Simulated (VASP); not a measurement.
# La in VASP: single point with PBE

Aim: the single point of La with PBE.

All numbers are computed with VASP 6.6.1; they aren't measurements. Logs are shortened: lines on timing, memory, paths and dates and some standing lists are left out, and cuts for length are marked.

### Step 1. The cell of the first run

The cell holds a sublattice, 1 atom: a = 4.960 Å, b = 4.960 Å, c = 3.650 Å, α = 90.00°, β = 90.00°, γ = 120.00°.

### Step 2. Single point, PBE

Contents of INCAR:

```
SYSTEM = La
  PREC = Accurate
  ENCUT = 400
  EDIFF = 1E-6
  ISMEAR = 0
  SIGMA = 0.1
  LREAL = .FALSE.
  LASPH = .TRUE.
  NELM = 200
  ALGO = Normal
  ISIF = 2
  LWAVE = .FALSE.
  LCHARG = .TRUE.
  GGA = PE
  LELF = .TRUE.
  LVHAR = .TRUE.
  NBANDS = 12
  GGA_COMPAT = .FALSE.
  LMAXMIX = 6
```

Contents of KPOINTS:

```
regular mesh
0
G
  9 9 10
  0 0 0
```

Contents of POSCAR:

```
La
1.0
    4.9600000000      0.0000000000      0.0000000000
   -2.4800000000      4.2954860028      0.0000000000
    0.0000000000      0.0000000000      3.6500000000
La
1
Direct
    0.0000000000      0.0000000000      0.0000000000
```

Potentials or basis: VASP PAW PBE potentials, release 64 (La).

The run is started by

```sh
> cat potpaw_PBE.64/La/POTCAR > POTCAR
> mpirun -np 1 vasp_std > vasp.out
```

OUTCAR:

```text
SYSTEM = La
   PREC = Accurate
   ENCUT = 400
   EDIFF = 1E-6
   ISMEAR = 0
   LREAL = .FALSE.
   LASPH = .TRUE.
   NELM = 200
   ISIF = 2
   GGA = PE

 ion  position               nearest neighbor table
   1  0.000  0.000  0.000-

  LATTYP: Found a hexagonal cell.
 ALAT       =     4.9600000000
 C/A-ratio  =     0.7358870968

  Lattice vectors:

 A1 = (   4.9600000000,   0.0000000000,   0.0000000000)
 A2 = (  -2.4800000000,   4.2954860028,   0.0000000000)
 A3 = (   0.0000000000,   0.0000000000,   3.6500000000)

Analysis of symmetry for initial positions (statically):
=====================================================================
 Subroutine PRICEL returns:
 Original cell was already a primitive cell.

 Routine SETGRP: Setting up the symmetry group for a
 hexagonal supercell.

 Subroutine GETGRP returns: Found 24 space group operations
 (whereof 24 operations were pure point group operations)
 out of a pool of 24 trial point group operations.

The static configuration has the point symmetry D_6h.

Analysis of symmetry for dynamics (positions and initial velocities):
=====================================================================
 Subroutine PRICEL returns:
 Original cell was already a primitive cell.

 Routine SETGRP: Setting up the symmetry group for a
 hexagonal supercell.

 Subroutine GETGRP returns: Found 24 space group operations
 (whereof 24 operations were pure point group operations)
 out of a pool of 24 trial point group operations.

The dynamic configuration has the point symmetry D_6h.

 Subroutine INISYM returns: Found 24 space group operations
 (whereof 24 operations are pure point group operations),
 and found     1 'primitive' translations

----------------------------------------------------------------------------------------

                                     Primitive cell

  volume of cell :      77.7655

  direct lattice vectors                    reciprocal lattice vectors
     4.960000000  0.000000000  0.000000000     0.201612903  0.116401264  0.000000000
    -2.480000000  4.295486003  0.000000000     0.000000000  0.232802528  0.000000000
     0.000000000  0.000000000  3.650000000     0.000000000  0.000000000  0.273972603

  length of vectors
     4.960000000  4.960000000  3.650000000     0.232802528  0.232802528  0.273972603
[... 83 lines left out ...]
   IBRION =     -1    ionic relax: 0-MD 1-quasi-New 2-CG
   NFREE  =      0    steps in history (QN), initial steepest desc. (CG)
   ISIF   =      2    stress and relaxation
   ISYM   =      2    0-nonsym 1-usesym 2-fastsym
   POTIM  = 0.5000    time-step for ionic-motion
   TEBEG  =    0.0;   TEEND  =   0.0 temperature during run
   PSTRESS=    0.0 pullay stress
   NELECT =      11.0000    total number of electrons
   NUPDOWN=      -1.0000    fix difference up-down
   EMIN   =  10.00;   EMAX   =-10.00  energy-range for DOS
   EFERMI =   0.00;   METHOD = LEGACY
   ISMEAR =     0;   SIGMA  =   0.10  broadening in eV -4-tet -1-fermi 0-gaus
   EFERMI_NEDOS =   21; number of points for ismear=-14 and -15
   IALGO  =     38    algorithm
   IMIX   =      4    mixing-type and parameters
     AMIX     =   0.40;   BMIX     =  1.00
     AMIX_MAG =   1.60;   BMIX_MAG =  1.00
  volume/ion in A,a.u.               =      77.77       524.79
  Fermi-wavevector in a.u.,A,eV,Ry     =   0.852989  1.611916  9.899467  0.727590
  Thomas-Fermi vector in A             =   1.969362
   LORBIT       =      0    0 simple, 1 ext, 2 COOP (PROOUT), +10 PAW based schemes
   GGA     = PE    functional components
   LHFCALC =     F    Hartree Fock is set to
   AEXX    =    0.0000 exact exchange contribution
   IVDW    =     0    specifies the selected vdW correction
   LEPSILON=     F    determine dielectric tensor
   LRPA    =     F    only Hartree local field effects (RPA)
 non-spin polarized calculation
 Gauss-broadening in eV      SIGMA  =   0.10
  energy-cutoff  :      400.00
  volume of cell :       77.77
 maximum number of plane-waves:      1440
   NGX = 17   NGY = 17   NGZ = 11

 number of electron      10.9999998 magnetization

 Free energy of the ion-electron system (eV)
  ---------------------------------------------------
  ext. energy  EPLUGINS =         0.00000000
  ---------------------------------------------------
  free energy    TOTEN  =        -3.39258038 eV

  energy without entropy =       -3.37227518  energy(sigma->0) =       -3.38242778

 E-fermi :   2.5454     XC(G=0):  -6.8783

 val. band max:        2.5438332619   @ k =   0.3333   0.2222   0.0000
 cond. band min:       2.5486286522   @ k =   0.3333   0.2222   0.1000
 fundamental gap:      0.0047953903
 Fermi energy:         2.5453999963

 k-point     1 :       0.0000    0.0000    0.0000
  band No.  band energies     occupation
      1     -31.5556      2.00000
      2     -15.1895      2.00000
      3     -15.1895      2.00000
      4     -14.5944      2.00000
      5       0.0772      2.00000
      6       1.9666      2.00000
      7       3.0333      0.00000
      8       3.0958      0.00000
      9       3.0958      0.00000
     10       3.1837      0.00000
     11       3.2537      0.00000
     12       3.2640      0.00000
[... 331 lines left out ...]
 k-point    24 :       0.3333    0.3333    0.1000
  band No.  band energies     occupation
      1     -31.5451      2.00000
      2     -15.2228      2.00000
      3     -15.2228      2.00000
      4     -14.6756      2.00000
      5       1.8790      2.00000
      6       2.4959      1.51591
      7       2.4959      1.51591
      8       3.0484      0.00000
      9       3.0762      0.00000
     10       3.0762      0.00000
     11       3.1572      0.00000
     12       3.2717      0.00000

 [... further k-points ...]

------------------------ aborting loop because EDIFF is reached ----------------------------------------

  FORCE on cell =-STRESS in cart. coord.  units (eV):
  Direction    XX          YY          ZZ          XY          YZ          ZX
  --------------------------------------------------------------------------------------
  -------------------------------------------------------------------------------------
  Total       -2.5096984     -2.5096984     -2.0835315      0.0000000     -0.0000000      0.0000000
  in kB      -51.7065140    -51.7065140    -42.9263352      0.0000000     -0.0000000      0.0000000
  external PRESSURE =     -48.7797878 kB  Pullay stress =       0.0000000 kB

 VOLUME and BASIS-vectors are now :
 -----------------------------------------------------------------------------
  energy-cutoff  :      400.00
  volume of cell :       77.77
      direct lattice vectors                 reciprocal lattice vectors
     4.960000000  0.000000000  0.000000000     0.201612903  0.116401264  0.000000000
    -2.480000000  4.295486003  0.000000000     0.000000000  0.232802528  0.000000000
     0.000000000  0.000000000  3.650000000     0.000000000  0.000000000  0.273972603

 POSITION                                       TOTAL-FORCE (eV/Angst)
 -----------------------------------------------------------------------------------
      0.00000      0.00000      0.00000        -0.000000      0.000000      0.000000
 -----------------------------------------------------------------------------------
    total drift:                               -0.000000     -0.000000      0.000000

  FREE ENERGIE OF THE ION-ELECTRON SYSTEM (eV)
  ---------------------------------------------------
  free  energy   TOTEN  =        -3.3925803824 eV

  energy  without entropy=       -3.3722751767  energy(sigma->0) =       -3.38242778
```

stdout:

```text
POSCAR found type information on POSCAR La
 POSCAR found :  1 types and       1 ions
 scaLAPACK will be used
 LDA part: xc-table for (Slater+PW92), standard interpolation
 POSCAR, INCAR and KPOINTS ok, starting setup
 FFT: planning ... GRIDC
 FFT: planning ... GRID_SOFT
 FFT: planning ... GRID
 WAVECAR not read
 entering main loop
```

It took 37 s on 1 thread of AMD EPYC 7R13 (Zen 3), shared host; peak memory 0.17 GiB.

Results:

* Free energy: -3.3926 eV
* Pressure: -4.9 GPa
* Band gap on the k mesh: zero (an odd number of electrons rules out a gap without spin polarisation)

Levels at points of the mesh, in eV from the Fermi level:
```tsv
k point	band 1	band 2	band 3	band 4	band 5	band 6	band 7	band 8	band 9	band 10
(0.00, 0.00, 0.00)	-34.10	-17.73	-17.73	-17.14	-2.47	-0.58	0.49	0.55	0.55	0.64
(0.00, 0.00, 0.50)	-34.02	-17.98	-17.64	-17.64	-0.23	0.44	0.54	0.58	0.58	0.61
```

Caveat: spin-orbit coupling is left out, which moves the levels of the heavy elements.
